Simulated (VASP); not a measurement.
Crystal: P.

```
P
1.0
    -1.30461    1.30461    2.24417
     1.30461   -1.30461    2.24417
     1.30461    1.30461   -2.24417
P
1
Direct
  0.00000 0.00000 0.00000
```

This cell differs from its parent crystal: Sb replaced by P, lengths x 0.862, strained.

Base run:

- Program: VASP 6.6.1
- Functional: PBEsol
- Potentials or basis: VASP PAW PBE potentials, release 64 (P)
- Cutoff: 500 eV
- k mesh: 22 × 22 × 22
- Occupations: gaussian, width 0.1 eV
- Spin: no spin polarisation

Its results: band gap on the k mesh zero (an odd number of electrons rules out a gap without spin polarisation); pressure -7.9 GPa.

Question: The run is repeated on the same cell with these changes: k mesh from 22 × 22 × 22 to 10 × 10 × 10. What comes out?

Answer: Band gap on the k mesh zero (an odd number of electrons rules out a gap without spin polarisation); pressure -6.9 GPa.

Caveats: the PAW data sets were made with another functional, which shifts forces and pressure a little; an odd number of electrons without spin polarisation forces a metal; a magnetic or distorted state may lie lower; the stress differs along the axes, from -11 to -1 GPa (at least some runs); the stress differs along the axes, from -10 to -0 GPa (at least some runs).

Of two timed runs behind this (PBEsol single point), the shorter took 9.1 s of wall time and the longer 68 s, on one MPI rank of AMD EPYC 7R13 (Zen 3). Launch command: `mpirun -np 1 vasp_std > vasp.out`. The hosts were shared with other jobs.
